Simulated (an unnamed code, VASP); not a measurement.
## SrVO3: VASP beside the unnamed code

```
Sr V O
1.0
     3.73334    0.00054    0.00451
     0.00054    3.74554    0.01809
     0.00451    0.01809    3.73332
Sr V O
1 1 3
Direct
  0.50653 0.50230 0.52321
  0.00131 0.00185 0.00542
  0.49178 0.01126 0.00106
  0.98347 0.50438 0.00845
  0.98795 0.99677 0.50140
```

Alike in both runs: task single point; functional PBE; k mesh 5 × 5 × 5; occupations tetrahedron; collinear spin; Hubbard terms V d U = 6.69 eV.

|  | VASP | unnamed code |
| --- | --- | --- |
| version | VASP 6.6.1 | unnamed code |
| potentials or method | VASP PAW PBE potentials, release 64 (Sr_sv, V_sv, O) | PAW plane waves |
| plane-wave cutoff (eV) | 520 | 420 |
| valence electrons in the cell | 41 | 41 |

The unnamed code gave:

| Property | Result |
| --- | --- |
| rms of the force components (eV/Å) | 0.199 |
| net moment per atom (μB) | 0.20 |
| size of the moment on the site where the two differ most (μB) | 0.79 |

**Question.** What did VASP give for the same quantities?

**Answer.** rms of the force components (eV/Å): 0.327; net moment per atom (μB): 0.20; size of the moment on the site where the two differ most (μB): 1.17.

Site moments also hang on the region over which each program counts them. The programs project onto different local orbitals, so the same U acts differently, and such runs can settle in different states. Atom by atom the forces differ by 0.200 eV/Å (rms over components). The unnamed code's warnings: band table not solved further, product built on unsolved table, stability check not made, tetrahedron derivatives may miss energy slope.
